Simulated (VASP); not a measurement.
**Al5Ga: single point with PBE**

The system is Al5Ga.

```xyz
6
Lattice="5.1280 0.0000 0.0000 -2.5640 4.4410 0.0000 0.0000 0.0000 4.4896" Properties=species:S:1:pos:R:3 pbc="T T T"
Al    1.7194    0.0000    2.2448
Al    1.7043    2.9520    2.2448
Al   -0.8597    1.4890    2.2448
Al    0.0000    2.9607    0.0000
Al    2.5640    1.4803    0.0000
Ga    0.0000    0.0000    0.0000
```

The cell was generated, and may not be a known phase.

```yaml
Program: VASP 6.6.1
Task: single point
Functional: PBE
Potentials_or_basis: VASP PAW PBE potentials, release 64 (Al, Ga_d)
Cutoff: 500 eV
k_mesh: 4 × 4 × 4
Occupations: gaussian, width 0.2 eV
Spin: no spin polarisation
```

The pressure is -0.1 GPa and the largest force is 0.003 eV/Å. The band gap on the k mesh is zero (bands 14 and 15 overlap by 4.40 eV).

Forces in eV/Å, atoms in the order of the input:
```
Al  -0.003  0.000  0.000
Al   0.002  0.003  0.000
Al   0.002 -0.003  0.000
Al   0.000  0.000  0.000
Al   0.000  0.000  0.000
Ga   0.000  0.000  0.000
```

Levels at points of the mesh, in eV from the Fermi level:
| k point | band 12 | band 13 | band 14 | band 15 | band 16 | band 17 |
| --- | --- | --- | --- | --- | --- | --- |
| (0.00, 0.00, 0.00) | -3.17 | -3.10 | -3.10 | 2.38 | 2.42 | 2.70 |
| (0.50, 0.00, 0.00) | -1.67 | -1.62 | 0.79 | 1.34 | 1.84 | 1.84 |
| (0.00, 0.00, 0.50) | -2.34 | -1.42 | -1.42 | -1.38 | -1.34 | -1.34 |
| (0.50, 0.00, 0.50) | -3.42 | -3.06 | 3.02 | 3.18 | 3.40 | 3.42 |

Run time: 20 s on 1 thread of Intel Xeon 8481C, with other jobs on the host, peak memory 0.23 GiB.
